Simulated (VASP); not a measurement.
# Ga3As2P (I-4m2) in VASP: single point with PBE

Aim: the single point of Ga3As2P with PBE.

Program: VASP 6.6.1. These are calculated values, not measurements. Logs are shortened: lines on timing, memory, paths and dates and some standing lists are left out, and cuts for length are marked.

### Step 1. The cell of the first run

It takes space group I-4m2 (No. 119, tetragonal). The conventional cell has a = 4.003 Å, b = 4.003 Å, c = 17.008 Å, α = 90.00°, β = 90.00°, γ = 90.00°. Within 3.2 Å of Ga (site symmetry 2mm) lie 2 P at 2.41 Å and 2 As at 2.47 Å. Within 3.3 Å of Ga (site symmetry -4m2) lie 4 As at 2.47 Å. P (site symmetry -4m2) has 4 Ga at 2.41 Å within 3.2 Å. As (site symmetry 2mm) has 4 Ga at 2.47 Å within 3.3 Å.

### Step 2. Single point, PBE

INCAR

```
  PREC = Accurate
  ENCUT = 500
  EDIFF = 1E-6
  ISMEAR = 0
  SIGMA = 0.02
  LREAL = False
  LASPH = True
  NELM = 120
  ALGO = Normal
  ISIF = 2
  LWAVE = False
  LCHARG = False
  GGA = PE
  NBANDS = 36
  GGA_COMPAT = False
```

KPOINTS

```
regular mesh
0
Gamma
  12 12 12
```

POSCAR

```
Ga3As2P
1.0
   -2.0016101104      2.0016101104      8.5041398348
    2.0016101104     -2.0016101104      8.5041398348
    2.0016101104      2.0016101104     -8.5041398348
Ga P As
3 1 2
Direct
    0.8292765375      0.8292765375      0.0000000000
    0.5000000000      0.5000000000      0.0000000000
    0.1707234625      0.1707234625      0.0000000000
    0.2500000000      0.7500000000      0.5000000000
    0.5853228252      0.0853228252      0.5000000000
    0.9146771748      0.4146771748      0.5000000000
```

Potentials or basis: VASP PAW PBE potentials, release 64 (Ga_d, P, As).

Command:

```bash
cat potpaw_PBE.64/Ga_d/POTCAR potpaw_PBE.64/P/POTCAR potpaw_PBE.64/As/POTCAR > POTCAR
mpirun -np 1 vasp_std > vasp.out
```

OUTCAR:

```text
PREC = Accurate
   ENCUT = 500
   EDIFF = 1E-6
   ISMEAR = 0
   LREAL = False
   LASPH = True
   NELM = 120
   ISIF = 2
   GGA = PE

 ion  position               nearest neighbor table
   1  0.829  0.829  0.000-   4 2.41   4 2.41   6 2.47   6 2.47
   2  0.500  0.500  0.000-   6 2.47   5 2.47   5 2.47   6 2.47
   3  0.171  0.171  0.000-   4 2.41   4 2.41   5 2.47   5 2.47
   4  0.250  0.750  0.500-   1 2.41   3 2.41   1 2.41   3 2.41
   5  0.585  0.085  0.500-   2 2.47   2 2.47   3 2.47   3 2.47
   6  0.915  0.415  0.500-   2 2.47   2 2.47   1 2.47   1 2.47

  LATTYP: Found a body centered tetragonal cell.
 ALAT       =     4.0032202208
 C/A-ratio  =     4.2486495200

  Lattice vectors:

 A1 = (  -2.0016101104,   2.0016101104,   8.5041398348)
 A2 = (   2.0016101104,  -2.0016101104,   8.5041398348)
 A3 = (   2.0016101104,   2.0016101104,  -8.5041398348)

Analysis of symmetry for initial positions (statically):
=====================================================================
 Subroutine PRICEL returns:
 Original cell was already a primitive cell.

 Routine SETGRP: Setting up the symmetry group for a
 body centered tetragonal supercell.

 Subroutine GETGRP returns: Found  8 space group operations
 (whereof  8 operations were pure point group operations)
 out of a pool of 16 trial point group operations.

The static configuration has the point symmetry D_2d.

Analysis of symmetry for dynamics (positions and initial velocities):
=====================================================================
 Subroutine PRICEL returns:
 Original cell was already a primitive cell.

 Routine SETGRP: Setting up the symmetry group for a
 body centered tetragonal supercell.

 Subroutine GETGRP returns: Found  8 space group operations
 (whereof  8 operations were pure point group operations)
 out of a pool of 16 trial point group operations.

The dynamic configuration has the point symmetry D_2d.

 Subroutine INISYM returns: Found  8 space group operations
 (whereof  8 operations are pure point group operations),
 and found     1 'primitive' translations

----------------------------------------------------------------------------------------

                                     Primitive cell

  volume of cell :     136.2854

  direct lattice vectors                    reciprocal lattice vectors
    -2.001610110  2.001610110  8.504139835     0.000000000  0.249798898  0.058794894
     2.001610110 -2.001610110  8.504139835     0.249798898  0.000000000  0.058794894
     2.001610110  2.001610110 -8.504139835     0.249798898  0.249798898  0.000000000

  length of vectors
     8.962883487  8.962883487  8.962883487     0.256624880  0.256624880  0.353268990

  position of ions in fractional coordinates (direct lattice)
     0.829276538  0.829276538  0.000000000
     0.500000000  0.500000000  0.000000000
     0.170723462  0.170723462  0.000000000
     0.250000000  0.750000000  0.500000000
     0.585322825  0.085322825  0.500000000
     0.914677175  0.414677175  0.500000000

  ion indices of the primitive-cell ions
   primitive index   ion index
                 1           1
                 2           2
                 3           3
                 4           4
                 5           5
                 6           6

----------------------------------------------------------------------------------------

 KPOINTS: regular mesh

Automatic generation of k-mesh.
 Grid dimensions read from file:
 generate k-points for:   12   12   12

 Generating k-lattice:

  Cartesian coordinates                     Fractional coordinates (reciprocal lattice)
     0.000000000  0.020816575  0.004899574     0.083333333  0.000000000  0.000000000
     0.020816575  0.000000000  0.004899574     0.000000000  0.083333333  0.000000000
     0.020816575  0.020816575  0.000000000     0.000000000  0.000000000  0.083333333

  Length of vectors
     0.021385407  0.021385407  0.029439082

  Shift w.r.t. Gamma in fractional coordinates (k-lattice)
     0.000000000  0.000000000  0.000000000

 Subroutine IBZKPT returns following result:
 ===========================================

 Found    163 irreducible k-points:

 Following reciprocal coordinates:
            Coordinates               Weight
  0.000000  0.000000  0.000000      1.000000
  0.083333  0.000000 -0.000000      8.000000
  0.166667  0.000000 -0.000000      8.000000
  0.250000 -0.000000  0.000000      8.000000
  0.333333 -0.000000  0.000000      8.000000
  0.416667 -0.000000  0.000000      8.000000
[... 16 lines left out ...]
  0.500000  0.166667  0.000000     16.000000
 -0.416667  0.166667  0.000000     16.000000
 [... further k-points ...]
   k-points           NKPTS =    163   k-points in BZ     NKDIM =    163   number of bands    NBANDS=     36
   number of dos      NEDOS =    301   number of ions     NIONS =      6
   total plane-waves  NPLWV = 343000
   dimension x,y,z NGX =    70 NGY =   70 NGZ =   70
   dimension x,y,z NGXF=   140 NGYF=  140 NGZF=  140
   ions per type =               3   1   2
   NGX,Y,Z   is equivalent  to a cutoff of  12.98, 12.98, 12.98 a.u.
   NGXF,Y,Z  is equivalent  to a cutoff of  25.97, 25.97, 25.97 a.u.
 SYSTEM =  unknown system
   PREC   = accura    normal or accurate (medium, high low for compatibility)
   ISTART =      0    job   : 0-new  1-cont  2-samecut
   ICHARG =      2    charge: 1-file 2-atom 10-const
   ISPIN  =      1    spin polarized calculation?
   LNONCOLLINEAR =      F non collinear calculations
   LSORBIT =      F    spin-orbit coupling
   LASPH  =      T    aspherical Exc in radial PAW
   ENCUT  =  500.0 eV  36.75 Ry    6.06 a.u.  16.34 16.34 16.34*2*pi/ulx,y,z
   NELM   =    120;   NELMIN=  2; NELMDL= -5     # of ELM steps
   EDIFF  = 0.1E-05   stopping-criterion for ELM
   LREAL  =      F    real-space projection
   EDIFFG = 0.1E-04   stopping-criterion for IOM
   NSW    =      0    number of steps for IOM
   IBRION =     -1    ionic relax: 0-MD 1-quasi-New 2-CG
   NFREE  =      0    steps in history (QN), initial steepest desc. (CG)
   ISIF   =      2    stress and relaxation
   ISYM   =      2    0-nonsym 1-usesym 2-fastsym
   POTIM  = 0.5000    time-step for ionic-motion
   TEBEG  =    0.0;   TEEND  =   0.0 temperature during run
   PSTRESS=    0.0 pullay stress
   NELECT =      54.0000    total number of electrons
   NUPDOWN=      -1.0000    fix difference up-down
   EMIN   =  10.00;   EMAX   =-10.00  energy-range for DOS
   EFERMI =   0.00;   METHOD = LEGACY
   ISMEAR =     0;   SIGMA  =   0.02  broadening in eV -4-tet -1-fermi 0-gaus
   EFERMI_NEDOS =   21; number of points for ismear=-14 and -15
   IALGO  =     38    algorithm
   IMIX   =      4    mixing-type and parameters
     AMIX     =   0.40;   BMIX     =  1.00
     AMIX_MAG =   1.60;   BMIX_MAG =  1.00
  volume/ion in A,a.u.               =      22.71       153.28
  Fermi-wavevector in a.u.,A,eV,Ry     =   1.202420  2.272245 19.671501  1.445815
  Thomas-Fermi vector in A             =   2.338202
   LORBIT       =      0    0 simple, 1 ext, 2 COOP (PROOUT), +10 PAW based schemes
   GGA     = PE    functional components
   LHFCALC =     F    Hartree Fock is set to
   AEXX    =    0.0000 exact exchange contribution
   IVDW    =     0    specifies the selected vdW correction
   LEPSILON=     F    determine dielectric tensor
   LRPA    =     F    only Hartree local field effects (RPA)
 non-spin polarized calculation
 Gauss-broadening in eV      SIGMA  =   0.02
  energy-cutoff  :      500.00
  volume of cell :      136.29
 maximum number of plane-waves:      3499
 NGX is ok and might be reduce to    70

 number of electron      54.0000001 magnetization

 Free energy of the ion-electron system (eV)
  ---------------------------------------------------
  ext. energy  EPLUGINS =         0.00000000
  ---------------------------------------------------
  free energy    TOTEN  =       -25.63187421 eV

  energy without entropy =      -25.63187421  energy(sigma->0) =      -25.63187421

 E-fermi :   3.9301     XC(G=0):  -9.4834

 val. band max:        3.7959094136   @ k =   0.0000   0.0000   0.0000
 cond. band min:       4.3780764604   @ k =   0.0000   0.0000   0.0000
 fundamental gap:      0.5821670468
 Fermi energy:         3.9300811906

 k-point     1 :       0.0000    0.0000    0.0000
  band No.  band energies     occupation
      1     -10.9824      2.00000
      2     -10.9617      2.00000
      3     -10.9013      2.00000
      4     -10.9013      2.00000
      5     -10.8914      2.00000
      6     -10.8694      2.00000
[... 28 lines left out ...]
     35       7.6086      0.00000
     36      11.5797      0.00000

 k-point     2 :       0.0833    0.0000   -0.0000
  band No.  band energies     occupation
      1     -10.9816      2.00000
      2     -10.9608      2.00000
      3     -10.9046      2.00000
      4     -10.9006      2.00000
      5     -10.8902      2.00000
      6     -10.8708      2.00000
[... 28 lines left out ...]
     35       7.8386      0.00000
     36      10.6784      0.00000

 k-point     3 :       0.1667    0.0000   -0.0000
  band No.  band energies     occupation
      1     -10.9796      2.00000
      2     -10.9591      2.00000
      3     -10.9134      2.00000
      4     -10.8985      2.00000
      5     -10.8866      2.00000
      6     -10.8740      2.00000
[... 28 lines left out ...]
     35       8.4640      0.00000
     36       9.7238      0.00000

 k-point     4 :       0.2500   -0.0000    0.0000
  band No.  band energies     occupation
      1     -10.9770      2.00000
      2     -10.9585      2.00000
      3     -10.9255      2.00000
      4     -10.8956      2.00000
      5     -10.8825      2.00000
      6     -10.8765      2.00000
[... 28 lines left out ...]
     35       9.1339      0.00000
     36       9.7072      0.00000

 k-point     5 :       0.3333   -0.0000    0.0000
  band No.  band energies     occupation
      1     -10.9741      2.00000
      2     -10.9603      2.00000
      3     -10.9378      2.00000
      4     -10.8923      2.00000
      5     -10.8805      2.00000
      6     -10.8787      2.00000
[... 655 lines left out ...]
 k-point    22 :       0.4167    0.1667    0.0000
  band No.  band energies     occupation
      1     -10.9750      2.00000
      2     -10.9671      2.00000
      3     -10.9575      2.00000
      4     -10.8838      2.00000
      5     -10.8800      2.00000
      6     -10.8741      2.00000
[... 28 lines left out ...]
     35       9.4059      0.00000
     36       9.5936      0.00000

 k-point    23 :       0.5000    0.1667    0.0000
  band No.  band energies     occupation
      1     -10.9722      2.00000
      2     -10.9717      2.00000
      3     -10.9600      2.00000
      4     -10.8830      2.00000
      5     -10.8798      2.00000
      6     -10.8736      2.00000
[... 28 lines left out ...]
     35       9.3424      0.00000
     36       9.7100      0.00000

 k-point    24 :      -0.4167    0.1667    0.0000
  band No.  band energies     occupation
      1     -10.9740      2.00000
      2     -10.9680      2.00000
      3     -10.9581      2.00000
      4     -10.8834      2.00000
      5     -10.8801      2.00000
      6     -10.8730      2.00000
[... 28 lines left out ...]
     35       9.3823      0.00000
     36       9.9596      0.00000

 [... further k-points ...]

------------------------ aborting loop because EDIFF is reached ----------------------------------------

  FORCE on cell =-STRESS in cart. coord.  units (eV):
  Direction    XX          YY          ZZ          XY          YZ          ZX
  --------------------------------------------------------------------------------------
  -------------------------------------------------------------------------------------
  Total        0.1101128      0.1101128      0.0767085      0.0000000      0.0000000      0.0000000
  in kB        1.2944908      1.2944908      0.9017885      0.0000000      0.0000000      0.0000000
  external PRESSURE =       1.1635900 kB  Pullay stress =       0.0000000 kB

 VOLUME and BASIS-vectors are now :
 -----------------------------------------------------------------------------
  energy-cutoff  :      500.00
  volume of cell :      136.29
      direct lattice vectors                 reciprocal lattice vectors
    -2.001610110  2.001610110  8.504139835     0.000000000  0.249798898  0.058794894
     2.001610110 -2.001610110  8.504139835     0.249798898  0.000000000  0.058794894
     2.001610110  2.001610110 -8.504139835     0.249798898  0.249798898  0.000000000

 POSITION                                       TOTAL-FORCE (eV/Angst)
 -----------------------------------------------------------------------------------
      0.00000      0.00000     14.10457         0.000000     -0.000000     -0.013692
      0.00000      0.00000      8.50414        -0.000000      0.000000     -0.000000
      0.00000      0.00000      2.90371         0.000000     -0.000000      0.013692
      2.00161     -0.00000      4.25207        -0.000000      0.000000      0.000000
      0.00000      2.00161      1.45119        -0.000000      0.000000      0.000458
      0.00000      2.00161      7.05295        -0.000000      0.000000     -0.000458
 -----------------------------------------------------------------------------------
    total drift:                                0.000000     -0.000000      0.000000

  FREE ENERGIE OF THE ION-ELECTRON SYSTEM (eV)
  ---------------------------------------------------
  free  energy   TOTEN  =       -25.6318742137 eV

  energy  without entropy=      -25.6318742137  energy(sigma->0) =      -25.63187421
```

It took 39 min on 1 thread of Intel Xeon Platinum 8559C (Emerald Rapids), shared host; peak memory 1.1 GiB.

Results:

```yaml
Free_energy: -25.6319 eV
Pressure: 0.1 GPa
Largest_force: 0.014 eV/Å
Band_gap_on_the_k_mesh: 0.58 eV
```

Forces on the atoms (eV/Å):
```
Ga   0.000  0.000 -0.014
Ga   0.000  0.000  0.000
Ga   0.000  0.000  0.014
P    0.000  0.000  0.000
As   0.000  0.000  0.000
As   0.000  0.000  0.000
```

Levels at points of the mesh, in eV from the valence-band top:
| k point | band 25 | band 26 | band 27 | band 28 | band 29 | band 30 |
| --- | --- | --- | --- | --- | --- | --- |
| (0.00, 0.00, 0.00) | -0.05 | 0.00 | 0.00 | 0.58 | 1.52 | 1.73 |
| (0.50, 0.00, 0.00) | -1.11 | -0.97 | -0.91 | 1.06 | 2.35 | 2.60 |
| (0.50, 0.50, 0.00) | -3.05 | -2.56 | -2.55 | 1.55 | 1.70 | 3.31 |
| (0.50, 0.50, 0.50) | -1.10 | -0.81 | -0.81 | 1.57 | 1.60 | 2.42 |

Caveat: semilocal functionals underestimate gaps, and a narrow one can read as zero. A k mesh can miss the band edges.
